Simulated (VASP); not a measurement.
# Al4Ni (P4/nmm) in VASP: further runs, part 2 of 2

VASP 6.6.1. Earlier steps stand in the parts before.

### 3 Single point, PBE

INCAR reads:

```
SYSTEM = Al4Ni
PREC = Accurate
ENCUT = 520
EDIFF = 1E-6
ISMEAR = 0
SIGMA = 0.1
LREAL = .FALSE.
LASPH = .TRUE.
NELM = 80
ALGO = Fast
ISIF = 2
LWAVE = .FALSE.
LCHARG = .FALSE.
GGA = PE
NBANDS = 33
```

KPOINTS reads:

```
Automatic mesh
0
G
  8 8 4
  0 0 0
```

POSCAR reads:

```
Al4Ni
1.0
    4.0708389158      0.0000000000      0.0000000000
    0.0000000000      4.0708389158      0.0000000000
    0.0000000000      0.0000000000      9.5130968461
Al Ni
8 2
Direct
    0.0000000000      0.0000000000      0.0000000000
    0.5000000000      0.5000000000      0.0000000000
    0.0000000000      0.5000000000      0.5014659665
    0.5000000000      0.0000000000      0.4985340335
    0.0000000000      0.0000000000      0.2905358424
    0.5000000000      0.5000000000      0.2905358424
    0.5000000000      0.5000000000      0.7094641576
    0.0000000000      0.0000000000      0.7094641576
    0.0000000000      0.5000000000      0.1503676967
    0.5000000000      0.0000000000      0.8496323033
```

Potentials or basis: VASP PAW PBE potentials, release 64 (Al, Ni).

Run with:

```sh
cat potpaw_PBE.64/Al/POTCAR potpaw_PBE.64/Ni/POTCAR > POTCAR
mpirun -np 1 vasp_std > vasp.out
```

OUTCAR:

```text
SYSTEM = Al4Ni
   PREC = Accurate
   ENCUT = 520
   EDIFF = 1E-6
   ISMEAR = 0
   LREAL = .FALSE.
   LASPH = .TRUE.
   NELM = 80
   ISIF = 2
   GGA = PE

 ion  position               nearest neighbor table
   1  0.000  0.000  0.000-   9 2.49  10 2.49   9 2.49  10 2.49   5 2.76   8 2.76   2 2.88   2 2.88
                             2 2.88   2 2.88
   2  0.500  0.500  0.000-   9 2.49  10 2.49  10 2.49   9 2.49   6 2.76   7 2.76   1 2.88   1 2.88
                             1 2.88   1 2.88
   3  0.000  0.500  0.501-   7 2.84   8 2.84   8 2.84   7 2.84   5 2.86   5 2.86   6 2.86   6 2.86
                             4 2.88   4 2.88   4 2.88   4 2.88
   4  0.500  0.000  0.499-   5 2.84   6 2.84   6 2.84   5 2.84   7 2.86   7 2.86   8 2.86   8 2.86
                             3 2.88   3 2.88   3 2.88   3 2.88
   5  0.000  0.000  0.291-   9 2.43   9 2.43   1 2.76   4 2.84   4 2.84   3 2.86   3 2.86   6 2.88
                             6 2.88   6 2.88   6 2.88
   6  0.500  0.500  0.291-   9 2.43   9 2.43   2 2.76   4 2.84   4 2.84   3 2.86   3 2.86   5 2.88
                             5 2.88   5 2.88   5 2.88
   7  0.500  0.500  0.709-  10 2.43  10 2.43   2 2.76   3 2.84   3 2.84   4 2.86   4 2.86   8 2.88
                             8 2.88   8 2.88   8 2.88
   8  0.000  0.000  0.709-  10 2.43  10 2.43   1 2.76   3 2.84   3 2.84   4 2.86   4 2.86   7 2.88
                             7 2.88   7 2.88   7 2.88
   9  0.000  0.500  0.150-   5 2.43   6 2.43   5 2.43   6 2.43   1 2.49   1 2.49   2 2.49   2 2.49

  10  0.500  0.000  0.850-   7 2.43   8 2.43   7 2.43   8 2.43   2 2.49   1 2.49   1 2.49   2 2.49

  LATTYP: Found a simple tetragonal cell.
 ALAT       =     4.0708389158
 C/A-ratio  =     2.3368885487

  Lattice vectors:

 A1 = (   4.0708389158,   0.0000000000,   0.0000000000)
 A2 = (   0.0000000000,   4.0708389158,   0.0000000000)
 A3 = (   0.0000000000,   0.0000000000,   9.5130968461)

Analysis of symmetry for initial positions (statically):
=====================================================================
 Subroutine PRICEL returns:
 Original cell was already a primitive cell.

 Routine SETGRP: Setting up the symmetry group for a
 simple tetragonal supercell.

 Subroutine GETGRP returns: Found 16 space group operations
 (whereof  8 operations were pure point group operations)
 out of a pool of 16 trial point group operations.
[... 168 lines left out ...]
  volume of cell :      157.65
 maximum number of plane-waves:      4275
   NGX = 15   NGY = 15   NGZ = 35

 number of electron      44.0000028 magnetization

 Free energy of the ion-electron system (eV)
  ---------------------------------------------------
  ext. energy  EPLUGINS =         0.00000000
  ---------------------------------------------------
  free energy    TOTEN  =       -43.35640694 eV

  energy without entropy =      -43.33615458  energy(sigma->0) =      -43.34628076

 E-fermi :   7.7325     XC(G=0): -10.4381

 val. band max:        7.7250979742   @ k =   0.1250   0.0000   0.5000
 cond. band min:       7.7393042156   @ k =   0.5000   0.1250   0.0000
 fundamental gap:      0.0142062414
 Fermi energy:         7.7324984748

 k-point     1 :       0.0000    0.0000    0.0000
  band No.  band energies     occupation
      1      -3.0069      2.00000
      2      -1.2239      2.00000
      3      -1.0737      2.00000
      4       3.1725      2.00000
      5       3.6407      2.00000
      6       3.6840      2.00000
[... 853 lines left out ...]
     32      12.1720      0.00000
     33      12.2230      0.00000

 [... further k-points ...]

------------------------ aborting loop because EDIFF is reached ----------------------------------------

  FORCE on cell =-STRESS in cart. coord.  units (eV):
  Direction    XX          YY          ZZ          XY          YZ          ZX
  --------------------------------------------------------------------------------------
  -------------------------------------------------------------------------------------
  Total       -0.0385351     -0.0385351     -0.0034599      0.0000000      0.0000000      0.0000000
  in kB       -0.3916311     -0.3916311     -0.0351631      0.0000000      0.0000000      0.0000000
  external PRESSURE =      -0.2728084 kB  Pullay stress =       0.0000000 kB

 VOLUME and BASIS-vectors are now :
 -----------------------------------------------------------------------------
  energy-cutoff  :      520.00
  volume of cell :      157.65
      direct lattice vectors                 reciprocal lattice vectors
     4.070838916  0.000000000  0.000000000     0.245649612  0.000000000  0.000000000
     0.000000000  4.070838916  0.000000000     0.000000000  0.245649612  0.000000000
     0.000000000  0.000000000  9.513096846     0.000000000  0.000000000  0.105118240

 POSITION                                       TOTAL-FORCE (eV/Angst)
 -----------------------------------------------------------------------------------
      0.00000      0.00000      0.00000        -0.000000     -0.000000      0.000000
      2.03542      2.03542      0.00000         0.000000      0.000000      0.000000
      0.00000      2.03542      4.77049         0.000000      0.000000      0.002302
      2.03542      0.00000      4.74260         0.000000     -0.000000     -0.002302
      0.00000      0.00000      2.76390         0.000000     -0.000000      0.010845
      2.03542      2.03542      2.76390         0.000000     -0.000000      0.010845
      2.03542      2.03542      6.74920        -0.000000      0.000000     -0.010845
      0.00000      0.00000      6.74920         0.000000      0.000000     -0.010845
      0.00000      2.03542      1.43046         0.000000      0.000000     -0.022978
      2.03542      0.00000      8.08263         0.000000      0.000000      0.022978
 -----------------------------------------------------------------------------------
    total drift:                                0.000000     -0.000000      0.000000

  FREE ENERGIE OF THE ION-ELECTRON SYSTEM (eV)
  ---------------------------------------------------
  free  energy   TOTEN  =       -43.3564069385 eV

  energy  without entropy=      -43.3361545806  energy(sigma->0) =      -43.34628076
```

OSZICAR:

```text
N       E                     dE             d eps       ncg     rms          rms(c)
DAV:   1     0.190559718154E+03    0.19056E+03   -0.16525E+04  2970   0.120E+03
DAV:   2    -0.323010797548E+02   -0.22286E+03   -0.20982E+03  3004   0.251E+02
DAV:   3    -0.459509189868E+02   -0.13650E+02   -0.12933E+02  3781   0.719E+01
DAV:   4    -0.463509714196E+02   -0.40005E+00   -0.39786E+00  3570   0.115E+01
DAV:   5    -0.463650518901E+02   -0.14080E-01   -0.14075E-01  3868   0.236E+00    0.190E+01
RMM:   6    -0.567648709508E+02   -0.10400E+02   -0.10336E+02  3503   0.797E+01    0.358E+01
RMM:   7    -0.447796772130E+02    0.11985E+02   -0.25086E+01  2975   0.456E+01    0.809E+00
RMM:   8    -0.433930124248E+02    0.13867E+01   -0.53339E+00  3019   0.165E+01    0.316E+00
RMM:   9    -0.433492336416E+02    0.43779E-01   -0.75112E-01  3150   0.504E+00    0.107E+00
RMM:  10    -0.433556121789E+02   -0.63785E-02   -0.99945E-02  3400   0.123E+00    0.901E-01
RMM:  11    -0.433677437584E+02   -0.12132E-01   -0.63120E-02  3291   0.221E+00    0.109E+00
RMM:  12    -0.433564752700E+02    0.11268E-01   -0.18881E-02  3309   0.122E+00    0.217E-01
RMM:  13    -0.433564322041E+02    0.43066E-04   -0.41628E-03  3459   0.245E-01    0.122E-01
RMM:  14    -0.433565318940E+02   -0.99690E-04   -0.19202E-03  3421   0.255E-01    0.130E-01
RMM:  15    -0.433564023632E+02    0.12953E-03   -0.88903E-04  3380   0.271E-01    0.385E-02
RMM:  16    -0.433564028805E+02   -0.51729E-06   -0.16399E-04  4144   0.796E-02    0.115E-02
RMM:  17    -0.433564067268E+02   -0.38464E-05   -0.37742E-05  3177   0.247E-02    0.155E-02
RMM:  18    -0.433564069385E+02   -0.21164E-06   -0.49174E-06  2470   0.106E-02
   1 F= -.43356407E+02 E0= -.43346281E+02  d E =-.202524E-01
```

stdout:

```text
POSCAR found type information on POSCAR AlNi
 POSCAR found :  2 types and      10 ions
 scaLAPACK will be used
 LDA part: xc-table for (Slater+PW92), standard interpolation
 POSCAR, INCAR and KPOINTS ok, starting setup
 FFT: planning ... GRIDC
 FFT: planning ... GRID_SOFT
 FFT: planning ... GRID
 WAVECAR not read
 entering main loop
```

Run time: 2.5 min. Hardware: 1 thread of AMD EPYC 9R45 (Zen 5), shared host; peak memory 0.32 GiB.

Results:

* Free energy: -43.3564 eV
* Pressure: 0.0 GPa
* Largest force: 0.023 eV/Å
* Band gap on the k mesh: zero (bands 22 and 23 overlap by 1.67 eV)

Forces in eV/Å, atoms in the order of the input:
```
Al   0.000  0.000  0.000
Al   0.000  0.000  0.000
Al   0.000  0.000  0.002
Al   0.000  0.000 -0.002
Al   0.000  0.000  0.011
Al   0.000  0.000  0.011
Al   0.000  0.000 -0.011
Al   0.000  0.000 -0.011
Ni   0.000  0.000 -0.023
Ni   0.000  0.000  0.023
```

Levels at points of the mesh, in eV from the Fermi level:
| k point | band 18 | band 19 | band 20 | band 21 | band 22 | band 23 | band 24 | band 25 | band 26 | band 27 |
| --- | --- | --- | --- | --- | --- | --- | --- | --- | --- | --- |
| (0.00, 0.00, 0.00) | -0.93 | -0.52 | -0.33 | -0.33 | -0.25 | -0.25 | 0.94 | 1.58 | 1.71 | 2.23 |
| (0.50, 0.00, 0.00) | -1.48 | -0.76 | -0.76 | -0.30 | -0.30 | 0.97 | 0.97 | 1.28 | 1.28 | 2.70 |
| (0.50, 0.50, 0.00) | -2.12 | -2.06 | -2.06 | -1.64 | -1.64 | -0.36 | -0.36 | 0.38 | 0.38 | 2.09 |
| (0.00, 0.00, 0.50) | -1.64 | -1.18 | -0.92 | -0.11 | 0.03 | 1.21 | 1.33 | 1.57 | 1.57 | 1.84 |
| (0.50, 0.00, 0.50) | -1.88 | -0.34 | -0.34 | 0.56 | 0.56 | 0.89 | 0.89 | 1.54 | 1.54 | 2.63 |
| (0.50, 0.50, 0.50) | -2.31 | -2.12 | -2.12 | -1.95 | -1.95 | -0.82 | -0.82 | -0.17 | -0.17 | 3.93 |
